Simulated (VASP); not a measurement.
# As2C (P1) in VASP: single point with r2SCAN

Aim: the single point of As2C with r2SCAN.

Everything below comes from runs of VASP 6.6.1. Logs are shortened: lines on timing, memory, paths and dates and some standing lists are left out, and cuts for length are marked.

## 1. The cell of the first run

The typed cell holds 3 atoms: a = 3.925 Å, b = 3.925 Å, c = 3.924 Å, α = 60.00°, β = 59.98°, γ = 59.98°.

## 2. Single point, r2SCAN

Input file POSCAR:

```
As2C
1.0
    0.0006380000      2.7751820000      2.7757550000
    2.7750440000      0.0002080000      2.7761850000
    2.7742340000      2.7748020000      0.0010180000
As C
2 1
Direct
    0.3106590000      0.1906130000      0.2667670000
    0.7224860000      0.7669510000      0.7765320000
    0.9983850000      0.0237080000      0.0192600000
```

Input file INCAR.step1:

```
SYSTEM = As2C
ALGO = Normal ; EDIFF = 1E-5
ENCUT = 660 ; GGA = PE
GGA_COMPAT = .FALSE. ; ISMEAR = -1
LASPH = .TRUE. ; LCHARG = .FALSE.
LREAL = .FALSE. ; LWAVE = .TRUE.
NBANDS = 14 ; NELM = 120
PREC = Accurate ; SIGMA = 0.1
```

Input file INCAR.step2:

```
SYSTEM = As2C
ALGO = Normal ; EDIFF = 1E-6
ENCUT = 660 ; GGA_COMPAT = .FALSE.
ISIF = 2 ; ISMEAR = -1
ISTART = 1 ; LASPH = .TRUE.
LCHARG = .FALSE. ; LMIXTAU = .TRUE.
LREAL = .FALSE. ; LWAVE = .FALSE.
METAGGA = R2SCAN ; NBANDS = 14
NELM = 120 ; PREC = Accurate
SIGMA = 0.1
```

Input file KPOINTS:

```
k-points
0
G
  6 6 6
  0 0 0
```

Potentials or basis: VASP PAW PBE potentials, release 64 (As, C).

Command:

```console
> cat potpaw_PBE.64/As/POTCAR potpaw_PBE.64/C/POTCAR > POTCAR
> cp INCAR.step1 INCAR
> mpirun -np 1 vasp_std > vasp.out
> cp INCAR.step2 INCAR
> mpirun -np 1 vasp_std > vasp.out
```

OUTCAR:

```text
SYSTEM = As2C
   EDIFF = 1E-6
   ENCUT = 660
   ISIF = 2
   ISMEAR = -1
   ISTART = 1
   LASPH = .TRUE.
   LREAL = .FALSE.
   METAGGA = R2SCAN
   NELM = 120
   PREC = Accurate

 ion  position               nearest neighbor table
   1  0.311  0.191  0.267-   3 2.21   3 2.35   3 2.43   2 2.54   2 2.57   2 2.76   2 2.83
   2  0.722  0.767  0.777-   3 2.32   3 2.38   3 2.43   3 2.49   1 2.54   1 2.57   1 2.76   1 2.83

   3  0.998  0.024  0.019-   1 2.21   2 2.32   1 2.35   2 2.38   2 2.43   1 2.43   2 2.49

  Warning from LATTYP: Got some problem with cell dimensions!
  Tried to take original basis but could not verify dimensions!
  LATTYP: Found a triclinic cell.
 ALAT       =     3.9237611373
 B/A-ratio  =     1.4141126326
 C/A-ratio  =     2.2365544578
 COS(alpha) =     0.0001062554
 COS(beta)  =     0.6709758427
 COS(gamma) =     0.7070124959

  Lattice vectors:

 A1 = (  -2.7742340000,  -2.7748020000,  -0.0010180000)
 A2 = (  -5.5486400000,   0.0001720000,  -0.0014480000)
 A3 = (  -0.0004660000,  -8.3249580000,  -2.7763430000)

Analysis of symmetry for initial positions (statically):
=====================================================================
 Subroutine PRICEL returns:
 Original cell was already a primitive cell.

 Routine SETGRP: Setting up the symmetry group for a
 triclinic supercell.

 Subroutine GETGRP returns: Found  1 space group operations
 (whereof  1 operations were pure point group operations)
 out of a pool of  2 trial point group operations.

The static configuration has the point symmetry C_1 .

Analysis of symmetry for dynamics (positions and initial velocities):
=====================================================================
 Subroutine PRICEL returns:
 Original cell was already a primitive cell.

 Routine SETGRP: Setting up the symmetry group for a
 triclinic supercell.

 Subroutine GETGRP returns: Found  1 space group operations
 (whereof  1 operations were pure point group operations)
 out of a pool of  2 trial point group operations.

The dynamic configuration has the point symmetry C_1 .

 Subroutine INISYM returns: Found  1 space group operations
 (whereof  1 operations are pure point group operations),
 and found     1 'primitive' translations

----------------------------------------------------------------------------------------

                                     Primitive cell

  volume of cell :      42.7334

  direct lattice vectors                    reciprocal lattice vectors
     0.000638000  2.775182000  2.775755000    -0.180265779  0.180162776  0.180178192
     2.775044000  0.000208000  2.776185000     0.180171752 -0.180200953  0.180122342
     2.774234000  2.774802000  0.001018000     0.180276960  0.180212134 -0.180216369

  length of vectors
     3.925105267  3.925311758  3.923761137     0.312119460  0.312054965  0.312176448

  position of ions in fractional coordinates (direct lattice)
     0.310659000  0.190613000  0.266767000
     0.722486000  0.766951000  0.776532000
     0.998385000  0.023708000  0.019260000

  ion indices of the primitive-cell ions
   primitive index   ion index
                 1           1
                 2           2
                 3           3

----------------------------------------------------------------------------------------

 KPOINTS: k-points

Automatic generation of k-mesh.
 Grid dimensions read from file:
 generate k-points for:    6    6    6

 Generating k-lattice:

  Cartesian coordinates                     Fractional coordinates (reciprocal lattice)
    -0.030044296  0.030027129  0.030029699     0.166666667  0.000000000 -0.000000000
     0.030028625 -0.030033492  0.030020390    -0.000000000  0.166666667  0.000000000
     0.030046160  0.030035356 -0.030036061     0.000000000  0.000000000  0.166666667

  Length of vectors
     0.052019910  0.052009161  0.052029408

  Shift w.r.t. Gamma in fractional coordinates (k-lattice)
     0.000000000  0.000000000  0.000000000

 Subroutine IBZKPT returns following result:
 ===========================================

 Found    112 irreducible k-points:

 Following reciprocal coordinates:
            Coordinates               Weight
  0.000000  0.000000  0.000000      1.000000
  0.166667  0.000000  0.000000      2.000000
  0.333333  0.000000  0.000000      2.000000
  0.500000 -0.000000  0.000000      1.000000
 -0.000000  0.166667  0.000000      2.000000
  0.166667  0.166667  0.000000      2.000000
[... 16 lines left out ...]
  0.333333 -0.000000  0.166667      2.000000
  0.500000 -0.000000  0.166667      2.000000
 [... further k-points ...]
   k-points           NKPTS =    112   k-points in BZ     NKDIM =    112   number of bands    NBANDS=     14
   number of dos      NEDOS =    301   number of ions     NIONS =      3
   total plane-waves  NPLWV =  46656
   dimension x,y,z NGX =    36 NGY =   36 NGZ =   36
   dimension x,y,z NGXF=    72 NGYF=   72 NGZF=   72
   ions per type =               2   1
   NGX,Y,Z   is equivalent  to a cutoff of  15.25, 15.25, 15.25 a.u.
   NGXF,Y,Z  is equivalent  to a cutoff of  30.50, 30.49, 30.51 a.u.
 SYSTEM =  As2C
   PREC   = accura    normal or accurate (medium, high low for compatibility)
   ISTART =      1    job   : 0-new  1-cont  2-samecut
   ICHARG =      0    charge: 1-file 2-atom 10-const
   ISPIN  =      1    spin polarized calculation?
   LNONCOLLINEAR =      F non collinear calculations
   LSORBIT =      F    spin-orbit coupling
   LASPH  =      T    aspherical Exc in radial PAW
   ENCUT  =  660.0 eV  48.51 Ry    6.96 a.u.   8.22  8.22  8.22*2*pi/ulx,y,z
   NELM   =    120;   NELMIN=  2; NELMDL=  0     # of ELM steps
   EDIFF  = 0.1E-05   stopping-criterion for ELM
   LREAL  =      F    real-space projection
   EDIFFG = 0.1E-04   stopping-criterion for IOM
   NSW    =      0    number of steps for IOM
   IBRION =     -1    ionic relax: 0-MD 1-quasi-New 2-CG
   NFREE  =      0    steps in history (QN), initial steepest desc. (CG)
   ISIF   =      2    stress and relaxation
   ISYM   =      2    0-nonsym 1-usesym 2-fastsym
   POTIM  = 0.5000    time-step for ionic-motion
   TEBEG  =    0.0;   TEEND  =   0.0 temperature during run
   PSTRESS=    0.0 pullay stress
   NELECT =      14.0000    total number of electrons
   NUPDOWN=      -1.0000    fix difference up-down
   EMIN   =  10.00;   EMAX   =-10.00  energy-range for DOS
   EFERMI =   0.00;   METHOD = LEGACY
   ISMEAR =    -1;   SIGMA  =   0.10  broadening in eV -4-tet -1-fermi 0-gaus
   EFERMI_NEDOS =   21; number of points for ismear=-14 and -15
   IALGO  =     38    algorithm
   IMIX   =      4    mixing-type and parameters
     AMIX     =   0.40;   BMIX     =  1.00
     AMIX_MAG =   1.60;   BMIX_MAG =  1.00
  volume/ion in A,a.u.               =      14.24        96.13
  Fermi-wavevector in a.u.,A,eV,Ry     =   1.128570  2.132688 17.329334  1.273670
  Thomas-Fermi vector in A             =   2.265260
   LORBIT       =      0    0 simple, 1 ext, 2 COOP (PROOUT), +10 PAW based schemes
   METAGGA = R2SCAN    functional components
   LHFCALC =     F    Hartree Fock is set to
   AEXX    =    0.0000 exact exchange contribution
   IVDW    =     0    specifies the selected vdW correction
   LEPSILON=     F    determine dielectric tensor
   LRPA    =     F    only Hartree local field effects (RPA)
 non-spin polarized calculation
  energy-cutoff  :      660.00
  volume of cell :       42.73
 maximum number of plane-waves:      1676
 NGX is ok and might be reduce to    36

 number of electron      14.0000000 magnetization

 Free energy of the ion-electron system (eV)
  ---------------------------------------------------
  ext. energy  EPLUGINS =         0.00000000
  ---------------------------------------------------
  free energy    TOTEN  =       -33.50588135 eV

  energy without entropy =      -33.45977439  energy(sigma->0) =      -33.48282787

 E-fermi :   7.4065     XC(G=0): -11.8068

 val. band max:        7.3866700886   @ k =  -0.0000  -0.3333   0.3333
 cond. band min:       7.4097433174   @ k =   0.1667   0.3333   0.3333
 fundamental gap:      0.0230732288
 Fermi energy:         7.4065432136

 k-point     1 :       0.0000    0.0000    0.0000
  band No.  band energies     occupation
      1     -10.5177      2.00000
      2       1.0588      2.00000
      3       1.5405      2.00000
      4       2.9867      2.00000
      5       3.8016      2.00000
      6       3.8945      2.00000
      7       4.3507      2.00000
      8       4.7551      2.00000
      9       5.7097      2.00000
     10       9.7077      0.00000
     11      11.1128      0.00000
     12      12.9018      0.00000
     13      14.7317      0.00000
     14      14.9448      0.00000

 k-point     2 :       0.1667    0.0000    0.0000
  band No.  band energies     occupation
      1     -10.1280      2.00000
      2      -1.1586      2.00000
      3       0.4523      2.00000
      4       2.7665      2.00000
      5       3.3934      2.00000
      6       4.1705      2.00000
      7       5.8298      2.00000
      8       6.2157      1.99999
      9       7.3851      1.10674
     10       9.1647      0.00000
     11      10.1338      0.00000
     12      12.3160      0.00000
     13      16.5511      0.00000
     14      16.9838      0.00000
[... 343 lines left out ...]
      1      -9.1228      2.00000
      2      -3.1228      2.00000
      3      -1.5382      2.00000
      4       1.5676      2.00000
      5       3.0574      2.00000
      6       4.5462      2.00000
      7       6.8407      1.99305
      8       8.0488      0.00324
      9       8.5489      0.00002
     10      10.1107      0.00000
     11      11.3387      0.00000
     12      13.4665      0.00000
     13      16.2727      0.00000
     14      17.9069      0.00000

 k-point    24 :       0.5000   -0.0000    0.1667
  band No.  band energies     occupation
      1      -7.4930      2.00000
      2      -5.8826      2.00000
      3      -2.1793      2.00000
      4       1.6021      2.00000
      5       3.0917      2.00000
      6       5.1356      2.00000
      7       7.1902      1.79387
      8       8.2080      0.00066
      9       9.3488      0.00000
     10      10.8948      0.00000
     11      11.5833      0.00000
     12      13.0832      0.00000
     13      16.4502      0.00000
     14      18.2479      0.00000

 [... further k-points ...]

------------------------ aborting loop because EDIFF is reached ----------------------------------------

  FORCE on cell =-STRESS in cart. coord.  units (eV):
  Direction    XX          YY          ZZ          XY          YZ          ZX
  --------------------------------------------------------------------------------------
  -------------------------------------------------------------------------------------
  Total        4.3665090      4.1446059      3.6447867      0.1650307      0.5647708     -0.5568442
  in kB      163.7109905    155.3913082    136.6518762      6.1873993     21.1746252    -20.8774378
  external PRESSURE =     151.9180583 kB  Pullay stress =       0.0000000 kB

 VOLUME and BASIS-vectors are now :
 -----------------------------------------------------------------------------
  energy-cutoff  :      660.00
  volume of cell :       42.73
      direct lattice vectors                 reciprocal lattice vectors
     0.000638000  2.775182000  2.775755000    -0.180265779  0.180162776  0.180178192
     2.775044000  0.000208000  2.776185000     0.180171752 -0.180200953  0.180122342
     2.774234000  2.774802000  0.001018000     0.180276960  0.180212134 -0.180216369

 POSITION                                       TOTAL-FORCE (eV/Angst)
 -----------------------------------------------------------------------------------
      1.26923      1.60240      1.39176         0.375397     -0.378324     -0.389810
      4.28307      4.15991      4.13543        -0.788160      0.599811     -0.084144
      0.11986      2.82415      2.83711         0.412763     -0.221487      0.473954
 -----------------------------------------------------------------------------------
    total drift:                               -0.000059      0.000029      0.000007

  FREE ENERGIE OF THE ION-ELECTRON SYSTEM (eV)
  ---------------------------------------------------
  free  energy   TOTEN  =       -33.5058813541 eV

  energy  without entropy=      -33.4597743916  energy(sigma->0) =      -33.48282787
```

Run time: 5.1 min. Hardware: 1 thread of Intel Xeon 8481C, shared host; peak memory 0.27 GiB.

Results:

```yaml
Free_energy: -33.5059 eV
Pressure: 15.2 GPa
Largest_force: 0.994 eV/Å
Band_gap_on_the_k_mesh: zero (bands 7 and 8 overlap by 4.82 eV)
```

Forces on the atoms (eV/Å):
```
As   0.375 -0.378 -0.390
As  -0.788  0.600 -0.084
C    0.413 -0.221  0.474
```

Caveat: the cell stands under pressure; the PAW data sets were made with another functional, which shifts forces and pressure a little.

The gap in the log of VASP goes by the Fermi energy; the results here count the filled bands.